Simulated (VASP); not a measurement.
Write the native input for VASP 6.6.1 that does the following.

* Task: single point
* Functional: PBE
* Dispersion: D3(BJ)
* Potentials or basis: VASP PAW PBE potentials, release 64 (In_d, P)
* Cutoff: 400 eV
* k mesh: 4 × 4 × 1
* Occupations: fermi-dirac, width 0.3 eV
* Spin: no spin polarisation
* Dipole correction: yes
* Further INCAR settings: ALGO = Normal; EDIFF = 1e-06; NBANDS = 26; NELMDL = -8

The structure of InP lies in POSCAR:

```
InP
1.0
    4.1443528445      0.0000000000      0.0000000000
    2.0721764223      3.5891148456      0.0000000000
    0.0000000000      0.0000000000     18.2298124097
In P
2 2
Direct
    0.0000000000      0.0000000000      0.3839863978
    0.3333333333      0.3333333333      0.5696081613
    0.3333333333      0.3333333333      0.4303918387
    0.6666666667      0.6666666667      0.6160136022
```

These files were run (other wordings do the same):

INCAR

```
SYSTEM = InP
PREC     = Accurate       ! precision mode
ENCUT    = 400            ! plane-wave cutoff, eV
EDIFF    = 1E-6           ! SCF threshold, eV
ISMEAR   = -1             ! smearing method
SIGMA    = 0.3            ! smearing width, eV
LREAL    = .False.        ! projectors in reciprocal space
LASPH    = .True.         ! aspherical terms in the spheres
NELM     = 120            ! most SCF steps
ALGO     = Normal         ! electronic algorithm
ISIF     = 2              ! what is computed and relaxed
LWAVE    = .False.        ! write WAVECAR
LCHARG   = .True.         ! write CHGCAR
LDIPOL   = .True.       
IDIPOL   = 3            
DIPOL    = 0.5 0.5 0.500
GGA      = PE             ! functional
IVDW     = 12             ! dispersion correction
LELF     = .True.         ! ELF
LVHAR    = .True.       
LVACPOTAV= .True.       
NBANDS   = 26             ! bands
GGA_COMPAT= .False.      
NELMDL   = -8
```

KPOINTS

```
regular mesh
0
Gamma
  4 4 1
  0 0 0
```

Potentials or basis: VASP PAW PBE potentials, release 64 (In_d, P).

Command:

```sh
$ cat potpaw_PBE.64/In_d/POTCAR potpaw_PBE.64/P/POTCAR > POTCAR
$ mpirun -np 1 vasp_std > vasp.out
```

Results of the run:

```yaml
Largest_force: 0.847 eV/Å
Band_gap_on_the_k_mesh: 0.53 eV (least direct gap 0.71 eV)
Dispersion_energy_per_atom: -0.212 eV
```

Caveat: the k points lie up to 0.44 Å⁻¹ apart; so wide a smearing shifts energies and pressures; semilocal functionals underestimate gaps, and a narrow one can read as zero; spin-orbit coupling is left out, which moves the levels of the heavy elements.

It took 56 s on 1 thread of Intel(R) Xeon(R) Processor (Emerald Rapids), on a shared host, peak memory 0.29 GiB.
